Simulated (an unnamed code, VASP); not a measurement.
**One calculation of CdS, two programs**

POSCAR

```
CdS
1.0
    0.0000000000      2.9392148365      2.9392148365
    2.9833030590      0.0000000000      2.9392148365
    2.9833030590      2.9392148365      0.0000000000
Cd S
1 1
Direct
    0.0000000000      0.0000000000      0.0000000000
    0.2500000000      0.2500000000      0.2500000000
```

INCAR.step1

```
PREC = Accurate ; ENCUT = 700
ISMEAR = 0 ; SIGMA = 0.01
LREAL = False ; LASPH = True
NELM = 120 ; NBANDS = 20
GGA = PE ; ALGO = Normal
EDIFF = 1E-5 ; LWAVE = True
LCHARG = False ; GGA_COMPAT = False
```

Contents of INCAR.step2:

```
PREC = Accurate ; ENCUT = 700
EDIFF = 1E-6 ; ISMEAR = 0
SIGMA = 0.01 ; LREAL = False
LASPH = True ; NELM = 120
ALGO = Normal ; ISIF = 2
LWAVE = False ; LCHARG = False
METAGGA = R2SCAN ; LMIXTAU = True
NBANDS = 20 ; ISTART = 1
GGA_COMPAT = False
```

Contents of KPOINTS:

```
Automatic mesh
0
Gamma
  8 8 8
```

Input for the unnamed code:

```yaml
crystal:
  lattice:
    - [0.0, 2.9392148365, 2.9392148365]
    - [2.983303059, 0.0, 2.9392148365]
    - [2.983303059, 2.9392148365, 0.0]
  atoms:
    - { symbol: Cd, position: [0.0, 0.0, 0.0] }
    - { symbol: S, position: [0.25, 0.25, 0.25] }
kpoints:
  mp_grid: { grid: [8, 8, 8] }
  band_path:
    path:
      - [0.0, 0.0, 0.0]
      - [-0.5, -0.5, 0.0]
      - [-0.375, -0.375, 0.25]
      - [-0.375, 0.0, 0.375]
      - [0.0, 0.0, 0.5]
      - [-0.5, -0.25, 0.25]
    npoints: 1
hamiltonian:
  xc: r2scan
scf:
  occupations: { method: fixed }
  n_extra_bands: 4
output:
  forces: true
  stress: true
  eigenvalues: true
  write_density: true
  write_potential: true
  elf: true
  volumetric_format: npy
```

Change from the starting cell: uniaxial_x strain +1.5%.

Alike in both runs: task single point; functional r2SCAN; k mesh 8 × 8 × 8; no spin polarisation.

```csv
,VASP,unnamed code
version,VASP 6.6.1,unnamed code
potentials or method,"VASP PAW PBE potentials, release 64 (Cd_sv_GW, S)","plane waves, PAW"
plane-wave cutoff (eV),700,500
occupations,"gaussian, width 0.01 eV",fixed
valence electrons in the cell,26,26
```

|  | VASP | unnamed code | unnamed code less VASP |
| --- | --- | --- | --- |
| gap on the k mesh at the Fermi level (eV) | 1.49 | 1.49 | 0.000 |
| pressure (GPa) | -1.0 | -0.9 | +0.12 |
| traceless stress, the component that is largest in VASP (GPa) | -0.20 | -0.20 | 0.000 |

VASP's potentials were made for PBE, not for r2SCAN.

Run times:

|  | unnamed code | VASP |
| --- | --- | --- |
| wall time | 7.8 s | not given |
| run on | 2 threads | 1 core |
| processor | Intel Xeon Platinum 8259CL (Skylake/Cascade Lake) | Intel Xeon 6975P-C (Granite Rapids) |
| launch command | `dft run input.yaml --threads 2 --pin off --max-ram 2211MiB --backend cpu --events-out ev --progress --plain --runs-dir out` | `mpirun -np 1 vasp_std > vasp.out` |

Each time is that of a single run on a host shared with other jobs, which can slow it. A time includes anything else that the run computed. The unnamed code was a development build. These times show the scale of the cost.
